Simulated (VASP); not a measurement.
Wanted: the native input for a VASP 6.6.1 run.

```yaml
Task: single point
Functional: PBEsol
Potentials_or_basis: VASP PAW PBE potentials, release 64 (Ni, Ge_d)
Cutoff: 520 eV
k_mesh: 13 × 13 × 5
Occupations: gaussian, width 0.15 eV
Spin: no spin polarisation
Dipole_correction: no
Further_INCAR_settings: ALGO = Fast; EDIFF = 1e-06; NBANDS = 78
```

The structure of Ni3Ge lies in POSCAR:

```
Ni3Ge
1.0
    0.0000000000     -3.5249142746      0.0000000000
    0.0000000000      0.0000000000     -3.5249142746
   13.5747428237      0.0000000000      0.0000000000
Ni Ge
9 3
Direct
    0.0000000000      0.5000000000      0.7140845599
    0.0000000000      0.5000000000      0.1947503345
    0.0000000000      0.5000000000      0.4544174472
    0.5000000000      0.5000000000      0.5842510036
    0.5000000000      0.5000000000      0.0649167782
    0.5000000000      0.5000000000      0.3245838909
    0.5000000000      0.0000000000      0.7140845599
    0.5000000000      0.0000000000      0.1947503345
    0.5000000000      0.0000000000      0.4544174472
    1.0000000000      1.0000000000      0.0649167782
    1.0000000000      1.0000000000      0.3245838909
    1.0000000000      1.0000000000      0.5842510036
```

This cell differs from its parent crystal: the distance across one plane changed.

The input as run:

INCAR

```
  PREC = Accurate
  ENCUT = 520
  EDIFF = 1E-6
  ISMEAR = 0
  SIGMA = 0.15
  LREAL = False
  LASPH = True
  NELM = 100
  ALGO = Fast
  ISIF = 2
  LWAVE = False
  LCHARG = True
  GGA = PS
  LELF = True
  LVHAR = True
  NBANDS = 78
```

KPOINTS

```
regular mesh
0
Gamma
  13 13 5
```

Potentials or basis: VASP PAW PBE potentials, release 64 (Ni, Ge_d).

The run is started by

```bash
$ cat potpaw_PBE.64/Ni/POTCAR potpaw_PBE.64/Ge_d/POTCAR > POTCAR
$ mpirun -np 1 vasp_std > vasp.out
```

Results of the run:

* Pressure: -3.6 GPa
* Largest force: 0.622 eV/Å
* Band gap on the k mesh: zero (bands 66 and 67 overlap by 0.26 eV)

Caveat: the cell differs from its parent crystal (the distance across one plane changed); the cell stands under tension; the PAW data sets were made with another functional, which shifts forces and pressure a little.

It took 62 min on 1 thread of Oxide Virtual Turin-like Processor (shared host), peak memory 0.8 GiB.
